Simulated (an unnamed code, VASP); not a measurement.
CrSeS in VASP and in the unnamed code

```
Cr S Se
1.0
     3.15467    0.00000    0.00000
    -1.57734    2.73203    0.00000
     0.00000    0.00000   29.80980
Cr S Se
1 1 1
Direct
  0.00000 0.00000 0.30461
  0.33333 0.66667 0.35084
  0.66667 0.33333 0.25029
```

Alike in both runs: task single point; functional r2SCAN; k mesh 12 × 12 × 1; occupations fermi-dirac, width 0.02 eV; no spin polarisation.

|  | VASP | unnamed code |
| --- | --- | --- |
| version | VASP 6.6.1 | unnamed code |
| potentials or method | VASP PAW PBE potentials, release 64 (Cr_pv, S, Se) | plane waves, PAW |
| plane-wave cutoff (eV) | 520 | 500 |
| valence electrons in the cell | 24 | 36 |

```tsv
	VASP	unnamed code	unnamed code less VASP
rms of the force components (eV/Å)	0.011	0.002	-0.0098
```

VASP's potentials were made for PBE, not for r2SCAN. Atom by atom the forces differ by 0.010 eV/Å (rms over components). With one functional, cell and mesh, what is left measures potentials, basis and numerics. VASP's potentials hold 24 valence electrons a cell and the unnamed code's 36, so a difference there can come from the potentials and not from the codes.

Run times:

- unnamed code: 29 s of wall time on 2 threads of an Arm Neoverse N1, started by `dft run input.yaml --threads 2 --pin off --max-ram 2764MiB --backend cpu --events-out ev --progress --plain --runs-dir out`.

Each time is that of a single run on a host shared with other jobs, which can slow it. A time includes anything else that the run computed. The unnamed code was a development build. These times show the scale of the cost.
